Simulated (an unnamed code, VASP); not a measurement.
**SrLi3: VASP beside the unnamed code**

Contents of INCAR:

```
SYSTEM = SrLi3
PREC = Accurate
ENCUT = 600
EDIFF = 1E-6
ISMEAR = 0
SIGMA = 0.1
LREAL = .False.
LASPH = .True.
NELM = 60
ALGO = Normal
ISIF = 3
LWAVE = .False.
LCHARG = .False.
GGA = PE
IBRION = 2
NSW = 90
EDIFFG = -0.04
```

The input KPOINTS:

```
Automatic mesh
0
Gamma
  4 4 4
  0 0 0
```

Contents of POSCAR:

```
SrLi3
1.0
    4.0691990903      0.0000000000      0.0000000000
    0.0000000000      4.0691990903      0.0000000000
    0.0000000000      0.0000000000      4.0691990903
Li Sr
3 1
Direct
    0.0000000000      0.5000000000      0.5000000000
    0.5000000000      0.0000000000      0.5000000000
    0.5000000000      0.5000000000      0.0000000000
    0.0000000000      0.0000000000      0.0000000000
```

Input for the unnamed code:

```yaml
crystal:
  lattice:
    - [4.0691990903, 0.0, 0.0]
    - [0.0, 4.0691990903, 0.0]
    - [0.0, 0.0, 4.0691990903]
  atoms:
    - { symbol: Li, position: [0.0, 0.5, 0.5] }
    - { symbol: Li, position: [0.5, 0.0, 0.5] }
    - { symbol: Li, position: [0.5, 0.5, 0.0] }
    - { symbol: Sr, position: [0.0, 0.0, 0.0] }
basis:
  ecutwfc: 420
kpoints:
  mp_grid: { grid: [4, 4, 4] }
hamiltonian:
  xc: pbe
scf:
  occupations: { method: gaussian, width: 0.1 }
  lower_state_search: "off"
output:
  forces: true
  stress: true
  eigenvalues: true
relax:
  adjacent_minimum: "off"
  f_tol: 0.04
  max_steps: 70
  cell: { stress_tol: 0.4 }
```

Alike in both runs: task relaxation of cell and atoms; functional PBE; k mesh 4 × 4 × 4; occupations gaussian, width 0.1 eV; no spin polarisation.

```csv
,VASP,unnamed code
version,VASP 6.6.1,unnamed code
potentials or method,"VASP PAW PBE potentials, release 64 (Li_sv, Sr_sv)","scalar-relativistic, plane waves, PAW"
plane-wave cutoff (eV),600,420
valence electrons in the cell,19,19
```

```csv
,VASP,unnamed code,unnamed code less VASP
"gap on the k mesh at the Fermi level, each at its own relaxed structure (eV)",none,none,-
relaxed volume (Å³/atom),28.73,31.20,+2.472
relaxed length of the cell vector where the two differ most in proportion (Å),4.862,4.997,+0.1356
```

A gap of «none» marks a metal or a gap that the smearing closes. One of these differences is far larger than is usual between the two programs; its cause wasn't traced.

The k mesh is coarse, so the values compare programs but aren't converged. Noted on VASP's run: the cutoff is under 1.25 times that of the potentials, so the pressure is a little rough; the volume moved by over 15 %.

How long it took:

- unnamed code: 9.4 s of wall time on 1 thread of an Intel Xeon Platinum 8375C (Ice Lake), started by `dft run input.yaml --threads 1 --pin off --max-ram 2560MiB --backend cpu --events-out ev --progress --plain --runs-dir out`.

Each run was timed once on a shared host, so it is rough. The unnamed code's time covers its whole relaxation, of 9 steps. The unnamed code was a development build.
